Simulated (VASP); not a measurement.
Input of a VASP 6.6.1 run:

Contents of INCAR:

```
SYSTEM = Rh
ALGO = Normal
EDIFF = 1E-6
ENCUT = 500
GGA = PE
GGA_COMPAT = .False.
ISIF = 2
ISMEAR = 0
LASPH = .True.
LCHARG = .False.
LREAL = .False.
LWAVE = .False.
NBANDS = 14
NELM = 120
PREC = Accurate
SIGMA = 0.1
```

Contents of KPOINTS:

```
k-points
0
Gamma
  18 18 18
  0 0 0
```

The input POSCAR:

```
Rh
1.0
    0.0000000000      1.9149173309      1.9149173309
    1.9149173309      0.0000000000      1.9149173309
    1.9149173309      1.9149173309      0.0000000000
Rh
1
Direct
    0.0000000000      0.0000000000      0.0000000000
```

Potentials or basis: VASP PAW PBE potentials, release 64 (Rh_pv).

Launch:

```bash
$ cat potpaw_PBE.64/Rh_pv/POTCAR > POTCAR
$ mpirun -np 1 vasp_std > vasp.out
```

Task: Estimate the pressure.

Result: 0.1 GPa.

Task: What does it give for the band gap on the k mesh?

Result: Zero (an odd number of electrons rules out a gap without spin polarisation).

Time and hardware: the PBE single point behind this took 14 s on one MPI rank of AMD EPYC 9R45 (Zen 5). The host was shared with other jobs.
